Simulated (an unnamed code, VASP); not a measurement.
## MoS2 in VASP and in the unnamed code

INCAR

```
SYSTEM = MoS2
PREC = Accurate
ENCUT = 500
EDIFF = 1E-6
ISMEAR = 0
SIGMA = 0.05
LREAL = .FALSE.
LASPH = .TRUE.
NELM = 120
ALGO = Normal
ISIF = 2
LWAVE = .FALSE.
LCHARG = .TRUE.
GGA = PE
LELF = .TRUE.
LVHAR = .TRUE.
NBANDS = 35
GGA_COMPAT = .FALSE.
```

The input KPOINTS:

```
Automatic mesh
0
G
  10 10 2
  0 0 0
```

POSCAR

```
MoS2
1.0
   -3.1855822414      0.0000000000      0.0000000000
   -1.5927911207     -2.7587951469      0.0000000000
   -2.7872251821     -1.6092052092     14.5104568311
Mo S
2 4
Direct
    0.1875083333      0.1875083333      0.2500000000
    0.2291916667      0.2291916667      0.7500000000
   -0.0413291056     -0.0413291056      0.6423151704
    0.5836542278      0.5836542278      0.1423151704
   -0.1669542278     -0.1669542278      0.8576848296
    0.4580291056      0.4580291056      0.3576848296
```

Input for the unnamed code:

```yaml
crystal:
  lattice:
    - [-3.1855822414, 0.0, 0.0]
    - [-1.5927911207, -2.7587951469, 0.0]
    - [-2.7872251821, -1.6092052092, 14.5104568311]
  atoms:
    - { symbol: Mo, position: [0.1875083333, 0.1875083333, 0.25] }
    - { symbol: Mo, position: [0.2291916667, 0.2291916667, 0.75] }
    - { symbol: S, position: [-0.0413291056, -0.0413291056, 0.6423151704] }
    - { symbol: S, position: [0.5836542278, 0.5836542278, 0.1423151704] }
    - { symbol: S, position: [-0.1669542278, -0.1669542278, 0.8576848296] }
    - { symbol: S, position: [0.4580291056, 0.4580291056, 0.3576848296] }
basis:
  ecutwfc: 420
kpoints:
  mp_grid: { grid: [10, 10, 2] }
hamiltonian:
  xc: pbe
scf:
  occupations: { method: gaussian, width: 0.05 }
output:
  forces: true
  stress: true
  eigenvalues: true
```

Alike in both runs: task single point; functional PBE; k mesh 10 × 10 × 2; occupations gaussian, width 0.05 eV; no spin polarisation.

```csv
,VASP,unnamed code
version,VASP 6.6.1,unnamed code
potentials or method,"VASP PAW PBE potentials, release 64 (Mo_sv, S)","scalar-relativistic, plane waves, PAW"
plane-wave cutoff (eV),500,420
valence electrons in the cell,52,52
```

```tsv
	VASP	unnamed code	unnamed code less VASP
gap on the k mesh at the Fermi level (eV)	1.54	1.53	-0.013
least direct gap on the mesh (eV)	1.91	1.91	-0.004
pressure (GPa)	-0.1	0.0	+0.11
traceless stress, the component that is largest in VASP (GPa)	0.04	0.08	+0.036
rms of the force components (eV/Å)	0.010	0.005	-0.0051
```

Atom by atom the forces differ by 0.005 eV/Å (rms over components).

Run times:

|  | VASP | unnamed code |
| --- | --- | --- |
| wall time | not given | 5.4 s |
| run on | 1 core | 2 threads |
| processor | virtual AMD Turin | virtual AMD Turin (Zen 5) |
| launch command | `mpirun -np 1 vasp_std > vasp.out` | `dft run input.yaml --threads 2 --pin off --max-ram 5120MiB --backend cpu --events-out ev --progress --plain --runs-dir out` |

Each run was timed once on a host shared with other jobs, which can slow it. A time includes anything else that the run computed. The unnamed code was a development build.
